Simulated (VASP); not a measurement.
Wanted: the native input for a VASP 6.6.1 run.

```
Task                   : single point
Functional             : PBEsol
Potentials or basis    : VASP PAW PBE potentials, release 64 (O, H, Na_pv)
Cutoff                 : 520 eV
k mesh                 : 1 × 1 × 1
Occupations            : fermi-dirac, width 0.05 eV
Spin                   : no spin polarisation
Dipole correction      : no
Further INCAR settings : ALGO = Normal; EDIFF = 1e-06; NBANDS = 47
```

The structure of NaH13O7 lies in POSCAR:

```
NaH13O7
1.0
    6.6282230000      0.0000000000      0.0000000000
    0.0000000000      6.6282230000      0.0000000000
    0.0000000000      0.0000000000      6.6282230000
O H Na
7 13 1
Direct
    0.4886377540      0.5137877829      0.3313256057
    0.0539511118      0.7089984752      0.7462030170
    0.2695745149     -0.0487159228      0.2500670240
    0.8272051197      0.3737502495      0.3557816326
    0.6823699203      0.0291631709      0.0591108658
    0.3451754716      0.3915076484      0.7683054719
    0.9987141350      0.6954201752      0.2320531461
    0.4971166480      0.6532067494      0.3979497974
    0.6255824525      0.4679836511      0.3513611416
    0.0374308468      0.7270576141      0.5929190976
   -0.0280165589      0.8079541078      0.8181680067
    0.2363831151      0.0752841297      0.1796258213
    0.1416971034     -0.1468568574      0.2630418439
    0.8866026384      0.3365457077      0.4793139881
    0.9174857273      0.4756025861      0.2863814329
    0.5422418648      0.0107268570      0.1131675865
    0.7370753820      0.1326901645      0.1529972664
    0.3146092097      0.4139269303      0.6217503545
    0.4262379223      0.2670700729      0.7730880509
    0.8751666925      0.7715793509      0.1775739893
    0.2322794511      0.5809098457      0.0086146770
```

The input as run:

INCAR

```
SYSTEM = NaH13O7
  ALGO = Normal
  EDIFF = 1E-6
  ENCUT = 520
  GGA = PS
  GGA_COMPAT = .FALSE.
  ISIF = 2
  ISMEAR = -1
  LASPH = .TRUE.
  LCHARG = .FALSE.
  LREAL = .FALSE.
  LWAVE = .FALSE.
  NBANDS = 47
  NELM = 120
  PREC = Accurate
  SIGMA = 0.05
```

KPOINTS

```
k-points
0
G
  1 1 1
  0 0 0
```

Potentials or basis: VASP PAW PBE potentials, release 64 (O, H, Na_pv).

Run with:

```sh
$ cat potpaw_PBE.64/O/POTCAR potpaw_PBE.64/H/POTCAR potpaw_PBE.64/Na_pv/POTCAR > POTCAR
$ mpirun -np 1 vasp_gam > vasp.out
```

Results of the run:

```json
{"Pressure": "-1.1 GPa", "Largest force": "3.976 eV/Å"}
```

Caveat: the k points lie up to 0.95 Å⁻¹ apart, too coarse for converged energies, forces and pressures; the PAW data sets were made with another functional, which shifts forces and pressure a little.

It took 27 s on 1 thread of Intel Xeon 8481C, on a shared host, peak memory 0.32 GiB.
